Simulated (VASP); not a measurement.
# InSe in VASP: single point with PBEsol+D4

Aim: the single point of InSe with PBEsol+D4.

All numbers are computed with VASP 6.6.1; they aren't measurements. Logs are shortened: lines on timing, memory, paths and dates and some standing lists are left out, and cuts for length are marked.

### 1 The cell of the first run

The cell holds a slab with vacuum, 4 atoms: a = 4.014 Å, b = 4.014 Å, c = 25.210 Å, α = 90.00°, β = 90.00°, γ = 120.00°.

### 2 Single point, PBEsol+D4

Input file INCAR:

```
  PREC = Accurate
  ENCUT = 400
  EDIFF = 1E-6
  ISMEAR = 0
  SIGMA = 0.04
  LREAL = F
  LASPH = T
  NELM = 120
  ALGO = Normal
  ISIF = 2
  LWAVE = F
  LCHARG = T
  LDIPOL = T
  IDIPOL = 3
  DIPOL = 0.5 0.5 0.408
  GGA = PS
  IVDW = 13
  LELF = T
  LVHAR = T
  LVACPOTAV = T
  NBANDS = 27
  GGA_COMPAT = F
  NELMDL = -8
```

Input file KPOINTS:

```
Automatic mesh
0
Gamma
  12 12 1
```

Input file POSCAR:

```
InSe
1.0
    4.0136002013      0.0000000000      0.0000000000
   -2.0068001007      3.4758797349      0.0000000000
    0.0000000000      0.0000000000     25.2100000000
Se In
2 2
Direct
    0.6666666667      0.3333333333      0.3025711325
    0.6666666667      0.3333333333      0.5133633278
    0.3333333333      0.6666666667      0.3527881354
    0.3333333333      0.6666666667      0.4625880051
```

Potentials or basis: VASP PAW PBE potentials, release 64 (Se, In_d).

Started as:

```bash
> cat potpaw_PBE.64/Se/POTCAR potpaw_PBE.64/In_d/POTCAR > POTCAR
> mpirun -np 1 vasp_std > vasp.out
```

OUTCAR:

```text
PREC = Accurate
   ENCUT = 400
   EDIFF = 1E-6
   ISMEAR = 0
   LREAL = F
   LASPH = T
   NELM = 120
   ISIF = 2
   GGA = PS
   IVDW = 13
   NELMDL = -8

 ion  position               nearest neighbor table
   1  0.667  0.333  0.303-   3 2.64   3 2.64   3 2.64
   2  0.667  0.333  0.513-   4 2.65   4 2.65   4 2.65
   3  0.333  0.667  0.353-   1 2.64   1 2.64   1 2.64   4 2.77
   4  0.333  0.667  0.463-   2 2.65   2 2.65   2 2.65   3 2.77

  LATTYP: Found a hexagonal cell.
 ALAT       =     4.0136002013
 C/A-ratio  =     6.2811437950

  Lattice vectors:

 A1 = (   4.0136002013,   0.0000000000,   0.0000000000)
 A2 = (  -2.0068001007,   3.4758797349,   0.0000000000)
 A3 = (   0.0000000000,   0.0000000000,  25.2100000000)

Analysis of symmetry for initial positions (statically):
=====================================================================
 Subroutine PRICEL returns:
 Original cell was already a primitive cell.

 Routine SETGRP: Setting up the symmetry group for a
 hexagonal supercell.

 Subroutine GETGRP returns: Found  6 space group operations
 (whereof  6 operations were pure point group operations)
 out of a pool of 24 trial point group operations.

The static configuration has the point symmetry C_3v.

Analysis of symmetry for dynamics (positions and initial velocities):
=====================================================================
 Subroutine PRICEL returns:
 Original cell was already a primitive cell.

 Routine SETGRP: Setting up the symmetry group for a
 hexagonal supercell.

 Subroutine GETGRP returns: Found  6 space group operations
 (whereof  6 operations were pure point group operations)
 out of a pool of 24 trial point group operations.

The dynamic configuration has the point symmetry C_3v.

 Subroutine INISYM returns: Found  6 space group operations
 (whereof  6 operations are pure point group operations),
 and found     1 'primitive' translations

----------------------------------------------------------------------------------------

                                     Primitive cell

  volume of cell :     351.6995

  direct lattice vectors                    reciprocal lattice vectors
     4.013600201  0.000000000  0.000000000     0.249152868  0.143848475  0.000000000
    -2.006800101  3.475879735  0.000000000     0.000000000  0.287696950  0.000000000
     0.000000000  0.000000000 25.210000000     0.000000000  0.000000000  0.039666799

  length of vectors
     4.013600201  4.013600201 25.210000000     0.287696950  0.287696950  0.039666799

  position of ions in fractional coordinates (direct lattice)
     0.666666667  0.333333333  0.302571132
     0.666666667  0.333333333  0.513363328
     0.333333333  0.666666667  0.352788135
     0.333333333  0.666666667  0.462588005

  ion indices of the primitive-cell ions
   primitive index   ion index
                 1           1
                 2           2
                 3           3
                 4           4

----------------------------------------------------------------------------------------

 KPOINTS: Automatic mesh

Automatic generation of k-mesh.
 Grid dimensions read from file:
 generate k-points for:   12   12    1

 Generating k-lattice:

  Cartesian coordinates                     Fractional coordinates (reciprocal lattice)
     0.020762739  0.011987373  0.000000000     0.083333333 -0.000000000  0.000000000
     0.000000000  0.023974746  0.000000000     0.000000000  0.083333333  0.000000000
     0.000000000  0.000000000  0.039666799     0.000000000  0.000000000  1.000000000

  Length of vectors
     0.023974746  0.023974746  0.039666799

  Shift w.r.t. Gamma in fractional coordinates (k-lattice)
     0.000000000  0.000000000  0.000000000

 Subroutine IBZKPT returns following result:
 ===========================================

 Found     19 irreducible k-points:

 Following reciprocal coordinates:
            Coordinates               Weight
  0.000000  0.000000  0.000000      1.000000
  0.083333  0.000000  0.000000      6.000000
  0.166667  0.000000  0.000000      6.000000
  0.250000  0.000000  0.000000      6.000000
  0.333333  0.000000  0.000000      6.000000
  0.416667  0.000000  0.000000      6.000000
[... 11 lines left out ...]
  0.333333  0.250000  0.000000     12.000000
  0.333333  0.333333  0.000000      2.000000
   k-points           NKPTS =     19   k-points in BZ     NKDIM =     19   number of bands    NBANDS=     27
   number of dos      NEDOS =    301   number of ions     NIONS =      4
   total plane-waves  NPLWV = 131712
   dimension x,y,z NGX =    28 NGY =   28 NGZ =  168
   dimension x,y,z NGXF=    56 NGYF=   56 NGZF=  336
   ions per type =               2   2
   NGX,Y,Z   is equivalent  to a cutoff of  11.60, 11.60, 11.08 a.u.
   NGXF,Y,Z  is equivalent  to a cutoff of  23.20, 23.20, 22.16 a.u.
 SYSTEM =  unknown system
   PREC   = accura    normal or accurate (medium, high low for compatibility)
   ISTART =      0    job   : 0-new  1-cont  2-samecut
   ICHARG =      2    charge: 1-file 2-atom 10-const
   ISPIN  =      1    spin polarized calculation?
   LNONCOLLINEAR =      F non collinear calculations
   LSORBIT =      F    spin-orbit coupling
   LASPH  =      T    aspherical Exc in radial PAW
   ENCUT  =  400.0 eV  29.40 Ry    5.42 a.u.   6.55  6.55 41.11*2*pi/ulx,y,z
   NELM   =    120;   NELMIN=  2; NELMDL= -8     # of ELM steps
   EDIFF  = 0.1E-05   stopping-criterion for ELM
   LREAL  =      F    real-space projection
   EDIFFG = 0.1E-04   stopping-criterion for IOM
   NSW    =      0    number of steps for IOM
   IBRION =     -1    ionic relax: 0-MD 1-quasi-New 2-CG
   NFREE  =      0    steps in history (QN), initial steepest desc. (CG)
   ISIF   =      2    stress and relaxation
   ISYM   =      2    0-nonsym 1-usesym 2-fastsym
   POTIM  = 0.5000    time-step for ionic-motion
   TEBEG  =    0.0;   TEEND  =   0.0 temperature during run
   PSTRESS=    0.0 pullay stress
   NELECT =      38.0000    total number of electrons
   NUPDOWN=      -1.0000    fix difference up-down
   EMIN   =  10.00;   EMAX   =-10.00  energy-range for DOS
   EFERMI =   0.00;   METHOD = LEGACY
   ISMEAR =     0;   SIGMA  =   0.04  broadening in eV -4-tet -1-fermi 0-gaus
   EFERMI_NEDOS =   21; number of points for ismear=-14 and -15
   IALGO  =     38    algorithm
   IMIX   =      4    mixing-type and parameters
     AMIX     =   0.40;   BMIX     =  1.00
     AMIX_MAG =   1.60;   BMIX_MAG =  1.00
  volume/ion in A,a.u.               =      87.92       593.35
  Fermi-wavevector in a.u.,A,eV,Ry     =   0.779732  1.473480  8.272101  0.607982
  Thomas-Fermi vector in A             =   1.882897
   LORBIT       =      0    0 simple, 1 ext, 2 COOP (PROOUT), +10 PAW based schemes
   GGA     = PS    functional components
   LHFCALC =     F    Hartree Fock is set to
   AEXX    =    0.0000 exact exchange contribution
   IVDW    =    13    specifies the selected vdW correction
   LEPSILON=     F    determine dielectric tensor
   LRPA    =     F    only Hartree local field effects (RPA)
 non-spin polarized calculation
 Gauss-broadening in eV      SIGMA  =   0.04
  energy-cutoff  :      400.00
  volume of cell :      351.70
 maximum number of plane-waves:      6479
 NGX is ok and might be reduce to    28
   NGX = 13   NGY = 13   NGZ = 83

 number of electron      37.9999980 magnetization

 dipolmoment           0.000000      0.000000      0.002356 electrons x Angstroem

 Free energy of the ion-electron system (eV)
  ---------------------------------------------------
  ext. energy  EPLUGINS =         0.00000000
  ---------------------------------------------------
  free energy    TOTEN  =       -15.55616148 eV

  energy without entropy =      -15.55616148  energy(sigma->0) =      -15.55616148

 E-fermi :  -2.7115     XC(G=0):  -3.4004

 val. band max:       -2.9149288726   @ k =   0.0833   0.0833   0.0000
 cond. band min:      -1.3568549000   @ k =   0.0000   0.0000   0.0000
 fundamental gap:      1.5580739727
 Fermi energy:        -2.7115135947

 k-point     1 :       0.0000    0.0000    0.0000
  band No.  band energies     occupation
      1     -16.9269      2.00000
      2     -16.7247      2.00000
      3     -16.7247      2.00000
      4     -16.6366      2.00000
      5     -16.6366      2.00000
      6     -16.6166      2.00000
[... 19 lines left out ...]
     26       3.3359      0.00000
     27       3.3614      0.00000

 k-point     2 :       0.0833    0.0000    0.0000
  band No.  band energies     occupation
      1     -16.9268      2.00000
      2     -16.7524      2.00000
      3     -16.7236      2.00000
      4     -16.6646      2.00000
      5     -16.6324      2.00000
      6     -16.6246      2.00000
[... 19 lines left out ...]
     26       3.1130      0.00000
     27       3.3794      0.00000

 k-point     3 :       0.1667    0.0000    0.0000
  band No.  band energies     occupation
      1     -16.9310      2.00000
      2     -16.8119      2.00000
      3     -16.7383      2.00000
      4     -16.7215      2.00000
      5     -16.6319      2.00000
      6     -16.6203      2.00000
[... 19 lines left out ...]
     26       3.1418      0.00000
     27       3.5977      0.00000

 k-point     4 :       0.2500    0.0000    0.0000
  band No.  band energies     occupation
      1     -16.9574      2.00000
      2     -16.8551      2.00000
      3     -16.8175      2.00000
      4     -16.7205      2.00000
      5     -16.6398      2.00000
      6     -16.6026      2.00000
[... 19 lines left out ...]
     26       3.3843      0.00000
     27       3.9628      0.00000

 k-point     5 :       0.3333    0.0000    0.0000
  band No.  band energies     occupation
      1     -17.0044      2.00000
      2     -16.8837      2.00000
      3     -16.8634      2.00000
      4     -16.7211      2.00000
      5     -16.6473      2.00000
      6     -16.5839      2.00000
[... 19 lines left out ...]
     26       3.8015      0.00000
     27       4.5012      0.00000

 k-point     6 :       0.4167    0.0000    0.0000
  band No.  band energies     occupation
      1     -17.0412      2.00000
      2     -16.9244      2.00000
      3     -16.8634      2.00000
      4     -16.7222      2.00000
      5     -16.6527      2.00000
      6     -16.5697      2.00000
[... 294 lines left out ...]
      1     -17.0528      2.00000
      2     -16.9417      2.00000
      3     -16.8624      2.00000
      4     -16.7355      2.00000
      5     -16.6414      2.00000
      6     -16.5759      2.00000
[... 19 lines left out ...]
     26       4.6820      0.00000
     27       5.2359      0.00000

 k-point    17 :       0.2500    0.2500    0.0000
  band No.  band energies     occupation
      1     -17.0383      2.00000
      2     -16.9277      2.00000
      3     -16.8637      2.00000
      4     -16.7377      2.00000
      5     -16.6349      2.00000
      6     -16.5852      2.00000
[... 19 lines left out ...]
     26       4.5033      0.00000
     27       4.7189      0.00000

 k-point    18 :       0.3333    0.2500    0.0000
  band No.  band energies     occupation
      1     -17.0516      2.00000
      2     -16.9434      2.00000
      3     -16.8623      2.00000
      4     -16.7426      2.00000
      5     -16.6311      2.00000
      6     -16.5848      2.00000
[... 19 lines left out ...]
     26       4.8184      0.00000
     27       4.9334      0.00000

 k-point    19 :       0.3333    0.3333    0.0000
  band No.  band energies     occupation
      1     -17.0543      2.00000
      2     -16.9477      2.00000
      3     -16.8618      2.00000
      4     -16.7461      2.00000
      5     -16.6253      2.00000
      6     -16.5891      2.00000
[... 19 lines left out ...]
     26       4.6348      0.00000
     27       5.1070      0.00000

------------------------ aborting loop because EDIFF is reached ----------------------------------------

  DFT-D4 for vdW energy calculation

  Edisp (eV):   -0.53284

  FORCE on cell =-STRESS in cart. coord.  units (eV):
  Direction    XX          YY          ZZ          XY          YZ          ZX
  --------------------------------------------------------------------------------------
  -------------------------------------------------------------------------------------
  Total      -0.76793    -0.76793    -0.17457     0.00000     0.00000     0.00000
  in kB      -3.49834    -3.49834    -0.79526     0.00000     0.00000     0.00000
  external pressure =       -2.60 kB  Pullay stress =        0.00 kB

 VOLUME and BASIS-vectors are now :
 -----------------------------------------------------------------------------
  energy-cutoff  :      400.00
  volume of cell :      351.70
      direct lattice vectors                 reciprocal lattice vectors
     4.013600201  0.000000000  0.000000000     0.249152868  0.143848475  0.000000000
    -2.006800101  3.475879735  0.000000000     0.000000000  0.287696950  0.000000000
     0.000000000  0.000000000 25.210000000     0.000000000  0.000000000  0.039666799

 POSITION                                       TOTAL-FORCE (eV/Angst)
 -----------------------------------------------------------------------------------
      2.00680      1.15863      7.62782        -0.000000      0.000000     -0.028303
      2.00680      1.15863     12.94189         0.000000      0.000000     -0.066150
     -0.00000      2.31725      8.89379        -0.000000     -0.000000      0.056742
     -0.00000      2.31725     11.66184        -0.000000      0.000000      0.037711
 -----------------------------------------------------------------------------------
    total drift:                                0.000000      0.000000     -0.000549

  FREE ENERGIE OF THE ION-ELECTRON SYSTEM (eV)
  ---------------------------------------------------
  free  energy   TOTEN  =       -16.0889996650 eV

  energy  without entropy=      -16.0889996650  energy(sigma->0) =      -16.08899966

 vacuum level on the upper side and lower side of the slab         3.076         3.046
```

It took 4.9 min on 1 thread of Intel Xeon (Emerald Rapids), shared host; peak memory 0.4 GiB.

What came out:

* Free energy: -16.0890 eV
* Largest force: 0.066 eV/Å
* Band gap on the k mesh: 1.56 eV (least direct gap 1.64 eV)
* Dispersion energy per atom: -0.133 eV

Forces in eV/Å, atoms in the order of the input:
```
Se   0.000  0.000 -0.028
Se   0.000  0.000 -0.066
In   0.000  0.000  0.057
In   0.000  0.000  0.038
```

Caveat: the PAW data sets were made with another functional, which shifts forces and pressure a little; spin-orbit coupling is left out, which moves the levels of the heavy elements.
